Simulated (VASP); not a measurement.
# Yb2AlAs3 (P6/mmm) in VASP: single point with PBE

Aim: the single point of Yb2AlAs3 with PBE.

All numbers are computed with VASP 6.6.1; they aren't measurements. Logs are shortened: lines on timing, memory, paths and dates and some standing lists are left out, and cuts for length are marked.

**1. The cell of the first run**

It takes space group P6/mmm (No. 191, hexagonal). Conventional cell: a = 5.957 Å, b = 5.957 Å, c = 4.631 Å, α = 90.00°, β = 90.00°, γ = 120.00°. Yb (site symmetry -6m2) has 6 As at 2.88 Å and 3 Al at 3.44 Å and 3 Yb at 3.44 Å within 3.8 Å. Within 4.7 Å of Al (site symmetry 6/mmm) lie 6 Yb at 3.44 Å and 12 As at 3.77 Å and 2 Al at 4.63 Å. As (site symmetry mmm) has 4 Yb at 2.88 Å and 4 As at 2.98 Å and 4 Al at 3.77 Å within 3.8 Å.

**2. Single point, PBE**

The input, POSCAR:

```
Yb2AlAs3
1.0
    5.9566250317      0.0000000000      0.0000000000
   -2.9783125158      5.1585885983      0.0000000000
    0.0000000000      0.0000000000      4.6310912747
Yb Al As
2 1 3
Direct
    0.3333333333      0.6666666667      0.0000000000
    0.6666666667      0.3333333333      0.0000000000
    0.0000000000      0.0000000000      0.0000000000
    0.5000000000      0.0000000000      0.5000000000
    0.5000000000      0.5000000000      0.5000000000
    0.0000000000      0.5000000000      0.5000000000
```

The input, INCAR.step1:

```
ALGO = Normal
EDIFF = 1E-7
ENCUT = 520
GGA = PE
ISIF = 2
ISMEAR = 0
LASPH = True
LCHARG = True
LMAXMIX = 6
LREAL = False
LWAVE = False
NBANDS = 42
NELM = 60
PREC = Accurate
SIGMA = 0.1
```

The input, KPOINTS.step1:

```
k-points
0
Gamma
  9 9 8
```

The input, INCAR.step2:

```
ALGO = Normal
EDIFF = 1E-7
ENCUT = 520
GGA = PE
ICHARG = 11
ISIF = 2
ISMEAR = -5
LASPH = True
LCHARG = False
LMAXMIX = 6
LORBIT = 11
LREAL = False
LWAVE = False
NBANDS = 42
NEDOS = 1001
NELM = 60
PREC = Accurate
SIGMA = 0.1
```

The input, KPOINTS.step2:

```
k-points
0
Gamma
  14 14 12
```

Potentials or basis: VASP PAW PBE potentials, release 64 (Yb, Al, As).

The run is started by

```sh
$ cat potpaw_PBE.64/Yb/POTCAR potpaw_PBE.64/Al/POTCAR potpaw_PBE.64/As/POTCAR > POTCAR
$ cp INCAR.step1 INCAR
$ cp KPOINTS.step1 KPOINTS
$ mpirun -np 1 vasp_std > vasp.out
$ cp INCAR.step2 INCAR
$ cp KPOINTS.step2 KPOINTS
$ mpirun -np 1 vasp_std > vasp.out
```

OUTCAR:

```text
EDIFF = 1E-7
   ENCUT = 520
   GGA = PE
   ICHARG = 11
   ISIF = 2
   ISMEAR = -5
   LASPH = True
   LORBIT = 11
   LREAL = False
   NELM = 60
   PREC = Accurate

 ion  position               nearest neighbor table
   1  0.333  0.667  0.000-   6 2.88   6 2.88   4 2.88   4 2.88   5 2.88   5 2.88   3 3.44   2 3.44
                             2 3.44   3 3.44   3 3.44   2 3.44
   2  0.667  0.333  0.000-   6 2.88   6 2.88   4 2.88   4 2.88   5 2.88   5 2.88   3 3.44   1 3.44
                             1 3.44   3 3.44   3 3.44   1 3.44
   3  0.000  0.000  0.000-   1 3.44   2 3.44   2 3.44   1 3.44   2 3.44   1 3.44
   4  0.500  0.000  0.500-   1 2.88   2 2.88   1 2.88   2 2.88
   5  0.500  0.500  0.500-   1 2.88   2 2.88   1 2.88   2 2.88
   6  0.000  0.500  0.500-   1 2.88   2 2.88   1 2.88   2 2.88

  LATTYP: Found a hexagonal cell.
 ALAT       =     5.9566250317
 C/A-ratio  =     0.7774689946

  Lattice vectors:

 A1 = (   5.9566250317,   0.0000000000,   0.0000000000)
 A2 = (  -2.9783125158,   5.1585885983,   0.0000000000)
 A3 = (   0.0000000000,   0.0000000000,   4.6310912747)

Analysis of symmetry for initial positions (statically):
=====================================================================
 Subroutine PRICEL returns:
 Original cell was already a primitive cell.

 Routine SETGRP: Setting up the symmetry group for a
 hexagonal supercell.

 Subroutine GETGRP returns: Found 24 space group operations
 (whereof 24 operations were pure point group operations)
 out of a pool of 24 trial point group operations.

The static configuration has the point symmetry D_6h.

Analysis of symmetry for dynamics (positions and initial velocities):
=====================================================================
 Subroutine PRICEL returns:
 Original cell was already a primitive cell.

 Routine SETGRP: Setting up the symmetry group for a
 hexagonal supercell.

 Subroutine GETGRP returns: Found 24 space group operations
 (whereof 24 operations were pure point group operations)
 out of a pool of 24 trial point group operations.

The dynamic configuration has the point symmetry D_6h.

 Subroutine INISYM returns: Found 24 space group operations
 (whereof 24 operations are pure point group operations),
 and found     1 'primitive' translations

----------------------------------------------------------------------------------------

                                     Primitive cell

  volume of cell :     142.3031

  direct lattice vectors                    reciprocal lattice vectors
     5.956625032  0.000000000  0.000000000     0.167880300  0.096925737  0.000000000
    -2.978312516  5.158588598  0.000000000     0.000000000  0.193851473  0.000000000
     0.000000000  0.000000000  4.631091275     0.000000000  0.000000000  0.215931827

  length of vectors
     5.956625032  5.956625032  4.631091275     0.193851473  0.193851473  0.215931827

  position of ions in fractional coordinates (direct lattice)
     0.333333333  0.666666667  0.000000000
     0.666666667  0.333333333  0.000000000
     0.000000000  0.000000000  0.000000000
     0.500000000  0.000000000  0.500000000
     0.500000000  0.500000000  0.500000000
     1.000000000  0.500000000  0.500000000

  ion indices of the primitive-cell ions
   primitive index   ion index
                 1           1
                 2           2
                 3           3
                 4           4
                 5           5
                 6           6

----------------------------------------------------------------------------------------

 KPOINTS: k-points

Automatic generation of k-mesh.
 Grid dimensions read from file:
 generate k-points for:   14   14   12

 Generating k-lattice:

  Cartesian coordinates                     Fractional coordinates (reciprocal lattice)
     0.011991450  0.006923267  0.000000000     0.071428571 -0.000000000  0.000000000
     0.000000000  0.013846534  0.000000000     0.000000000  0.071428571  0.000000000
     0.000000000  0.000000000  0.017994319     0.000000000  0.000000000  0.083333333

  Length of vectors
     0.013846534  0.013846534  0.017994319

  Shift w.r.t. Gamma in fractional coordinates (k-lattice)
     0.000000000  0.000000000  0.000000000

 TETIRR: Found   2436 inequivalent tetrahedra from    14112

 Subroutine IBZKPT returns following result:
 ===========================================

 Found    168 irreducible k-points:

 Following reciprocal coordinates:
            Coordinates               Weight
  0.000000  0.000000  0.000000      1.000000
  0.071429  0.000000  0.000000      6.000000
  0.142857  0.000000  0.000000      6.000000
  0.214286  0.000000  0.000000      6.000000
  0.285714  0.000000  0.000000      6.000000
  0.357143  0.000000  0.000000      6.000000
[... 16 lines left out ...]
  0.285714  0.285714  0.000000      6.000000
  0.357143  0.285714  0.000000      6.000000
 [... further k-points ...]
   k-points           NKPTS =    168   k-points in BZ     NKDIM =    168   number of bands    NBANDS=     42
   number of dos      NEDOS =   1001   number of ions     NIONS =      6
   total plane-waves  NPLWV =  82944
   dimension x,y,z NGX =    48 NGY =   48 NGZ =   36
   dimension x,y,z NGXF=    96 NGYF=   96 NGZF=   72
   ions per type =               2   1   3
   NGX,Y,Z   is equivalent  to a cutoff of  13.40, 13.40, 12.92 a.u.
   NGXF,Y,Z  is equivalent  to a cutoff of  26.79, 26.79, 25.85 a.u.
 SYSTEM =  unknown system
   PREC   = accura    normal or accurate (medium, high low for compatibility)
   ISTART =      0    job   : 0-new  1-cont  2-samecut
   ICHARG =     11    charge: 1-file 2-atom 10-const
   ISPIN  =      1    spin polarized calculation?
   LNONCOLLINEAR =      F non collinear calculations
   LSORBIT =      F    spin-orbit coupling
   LASPH  =      T    aspherical Exc in radial PAW
   ENCUT  =  520.0 eV  38.22 Ry    6.18 a.u.  11.08 11.08  8.61*2*pi/ulx,y,z
   NELM   =     60;   NELMIN=  2; NELMDL=  0     # of ELM steps
   EDIFF  = 0.1E-06   stopping-criterion for ELM
   LREAL  =      F    real-space projection
   EDIFFG = 0.1E-05   stopping-criterion for IOM
   NSW    =      0    number of steps for IOM
   IBRION =     -1    ionic relax: 0-MD 1-quasi-New 2-CG
   NFREE  =      0    steps in history (QN), initial steepest desc. (CG)
   ISIF   =      2    stress and relaxation
   ISYM   =      2    0-nonsym 1-usesym 2-fastsym
   POTIM  = 0.5000    time-step for ionic-motion
   TEBEG  =    0.0;   TEEND  =   0.0 temperature during run
   PSTRESS=    0.0 pullay stress
   NELECT =      66.0000    total number of electrons
   NUPDOWN=      -1.0000    fix difference up-down
   EMIN   =  10.00;   EMAX   =-10.00  energy-range for DOS
   EFERMI =   0.00;   METHOD = LEGACY
   ISMEAR =    -5;   SIGMA  =   0.10  broadening in eV -4-tet -1-fermi 0-gaus
   EFERMI_NEDOS =   21; number of points for ismear=-14 and -15
   IALGO  =     38    algorithm
   IMIX   =      4    mixing-type and parameters
     AMIX     =   0.40;   BMIX     =  1.00
     AMIX_MAG =   1.60;   BMIX_MAG =  1.00
  volume/ion in A,a.u.               =      23.72       160.05
  Fermi-wavevector in a.u.,A,eV,Ry     =   1.267218  2.394695 21.848797  1.605841
  Thomas-Fermi vector in A             =   2.400378
   LORBIT       =     11    0 simple, 1 ext, 2 COOP (PROOUT), +10 PAW based schemes
   GGA     = PE    functional components
   LHFCALC =     F    Hartree Fock is set to
   AEXX    =    0.0000 exact exchange contribution
   IVDW    =     0    specifies the selected vdW correction
   LEPSILON=     F    determine dielectric tensor
   LRPA    =     F    only Hartree local field effects (RPA)
 non-spin polarized calculation
 Fermi weights with tetrahedron method with Bloechl corrections
  energy-cutoff  :      520.00
  volume of cell :      142.30
 maximum number of plane-waves:      3861
 NGX is ok and might be reduce to    48

 number of electron      66.0000018 magnetization

 Free energy of the ion-electron system (eV)
  ---------------------------------------------------
  ext. energy  EPLUGINS =         0.00000000
  ---------------------------------------------------
  free energy    TOTEN  =       -27.37146728 eV

  energy without entropy =      -27.37146728  energy(sigma->0) =      -27.37146728

 E-fermi :   3.8106     XC(G=0): -10.0548

 val. band max:        3.8234651137   @ k =   0.3571   0.0000   0.3333
 cond. band min:       3.7966149798   @ k =   0.4286   0.1429   0.1667
 fundamental gap:     -0.0268501339
 Fermi energy:         3.8105917349

 k-point     1 :       0.0000    0.0000    0.0000
  band No.  band energies     occupation
      1     -47.5148      2.00000
      2     -47.4915      2.00000
      3     -19.9676      2.00000
      4     -19.9676      2.00000
      5     -19.8897      2.00000
      6     -19.7968      2.00000
[... 34 lines left out ...]
     41       7.2209      0.00000
     42       8.1077      0.00000

 k-point     2 :       0.0714    0.0000    0.0000
  band No.  band energies     occupation
      1     -47.5146      2.00000
      2     -47.4917      2.00000
      3     -19.9687      2.00000
      4     -19.9652      2.00000
      5     -19.8887      2.00000
      6     -19.7978      2.00000
[... 979 lines left out ...]
     41       7.8271      0.00000
     42       8.3764      0.00000

 k-point    24 :       0.3571    0.2857    0.0000
  band No.  band energies     occupation
      1     -47.5041      2.00000
      2     -47.5022      2.00000
      3     -19.9999      2.00000
      4     -19.8523      2.00000
      5     -19.8472      2.00000
      6     -19.8395      2.00000
[... 34 lines left out ...]
     41       7.7629      0.00000
     42       8.5327      0.00000

 [... further k-points ...]

------------------------ aborting loop because EDIFF is reached ----------------------------------------

  FORCE on cell =-STRESS in cart. coord.  units (eV):
  Direction    XX          YY          ZZ          XY          YZ          ZX
  --------------------------------------------------------------------------------------
  -------------------------------------------------------------------------------------
  Total        0.9325503      0.9325503      1.2661430      0.0000000      0.0000000      0.0000000
  in kB       10.4994935     10.4994935     14.2553810      0.0000000      0.0000000      0.0000000
  external PRESSURE =      11.7514560 kB  Pullay stress =       0.0000000 kB

 VOLUME and BASIS-vectors are now :
 -----------------------------------------------------------------------------
  energy-cutoff  :      520.00
  volume of cell :      142.30
      direct lattice vectors                 reciprocal lattice vectors
     5.956625032  0.000000000  0.000000000     0.167880300  0.096925737  0.000000000
    -2.978312516  5.158588598  0.000000000     0.000000000  0.193851473  0.000000000
     0.000000000  0.000000000  4.631091275     0.000000000  0.000000000  0.215931827

 POSITION                                       TOTAL-FORCE (eV/Angst)
 -----------------------------------------------------------------------------------
     -0.00000      3.43906      0.00000         0.000000      0.000000     -0.000000
      2.97831      1.71953      0.00000        -0.000000      0.000000      0.000000
      0.00000      0.00000      0.00000        -0.000000      0.000000      0.000000
      2.97831      0.00000      2.31555        -0.000000      0.000000      0.000000
      1.48916      2.57929      2.31555        -0.000000      0.000000      0.000000
     -1.48916      2.57929      2.31555        -0.000000      0.000000      0.000000
 -----------------------------------------------------------------------------------
    total drift:                               -0.000000      0.000000      0.000000

  FREE ENERGIE OF THE ION-ELECTRON SYSTEM (eV)
  ---------------------------------------------------
  free  energy   TOTEN  =       -27.3714672796 eV

  energy  without entropy=      -27.3714672796  energy(sigma->0) =      -27.37146728

 total charge

# of ion       s       p       d       f       tot
--------------------------------------------------
    1        2.141   6.062   0.515  13.506  22.224
    2        2.141   6.062   0.515  13.506  22.224
    3        0.551   0.182   0.000   0.000   0.733
    4        1.266   1.427   0.033   0.000   2.726
    5        1.266   1.427   0.033   0.000   2.726
    6        1.266   1.427   0.033   0.000   2.726
--------------------------------------------------
tot          8.630  16.589   1.129  27.012  53.360
```

It took 23 min on 1 thread of AMD EPYC 9R45 (Zen 5), shared host; peak memory 0.94 GiB.

What came out:

```yaml
Valence_electrons_inside_the_program's_atomic_spheres: Yb 22.22; Al 0.73; As 2.73
```

Caveat: spin-orbit coupling is left out, which moves the levels of the heavy elements. Spin polarisation is off, so any magnetic state and its effect on volume and gap are missing.
